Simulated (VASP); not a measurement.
Set up this calculation in VASP 6.6.1, as the native input.

- Task: single point
- Functional: PBE
- Potentials or basis: VASP PAW PBE potentials, release 64 (Nb_sv, Te)
- Cutoff: 500 eV
- k mesh: 3 × 3 × 3
- Occupations: gaussian, width 0.2 eV
- Spin: no spin polarisation
- Dipole correction: no
- Further INCAR settings: ALGO = Normal; EDIFF = 1e-06; NBANDS = 37

The structure of Nb2Te5 lies in POSCAR:

```
Nb2Te5
1.0
   -4.2965047686      4.2965047686      3.2776180243
    4.2965047686     -4.2965047686      3.2776180243
    4.2965047686      4.2965047686     -3.2776180243
Nb Te
2 5
Direct
    0.2500000000      0.7500000000      0.5000000000
    0.7500000000      0.2500000000      0.5000000000
    0.6860103050      0.1685286931      0.8545389981
    0.8314713069      0.6860103050      0.5174816119
    0.3139896950      0.8314713069      0.1454610019
    0.1685286931      0.3139896950      0.4825183881
    0.0000000000      0.0000000000      0.0000000000
```

The input as run:

INCAR

```
SYSTEM = Nb2Te5
PREC = Accurate
ENCUT = 500
EDIFF = 1E-6
ISMEAR = 0
SIGMA = 0.2
LREAL = .FALSE.
LASPH = .TRUE.
NELM = 120
ALGO = Normal
ISIF = 2
LWAVE = .FALSE.
LCHARG = .FALSE.
GGA = PE
NBANDS = 37
GGA_COMPAT = .FALSE.
```

KPOINTS

```
regular mesh
0
G
  3 3 3
  0 0 0
```

Potentials or basis: VASP PAW PBE potentials, release 64 (Nb_sv, Te).

The run is started by

```console
$ cat potpaw_PBE.64/Nb_sv/POTCAR potpaw_PBE.64/Te/POTCAR > POTCAR
$ mpirun -np 1 vasp_std > vasp.out
```

It gave:

The pressure is 0.4 GPa and the largest force is 0.063 eV/Å. The band gap on the k mesh is zero (bands 28 and 29 overlap by 0.19 eV).

Caveat: the k points lie up to 0.40 Å⁻¹ apart; spin-orbit coupling is left out, which moves the levels of the heavy elements.

It took 66 s on 1 thread of Intel(R) Xeon(R) Processor (Emerald Rapids) (shared host), peak memory 0.35 GiB.
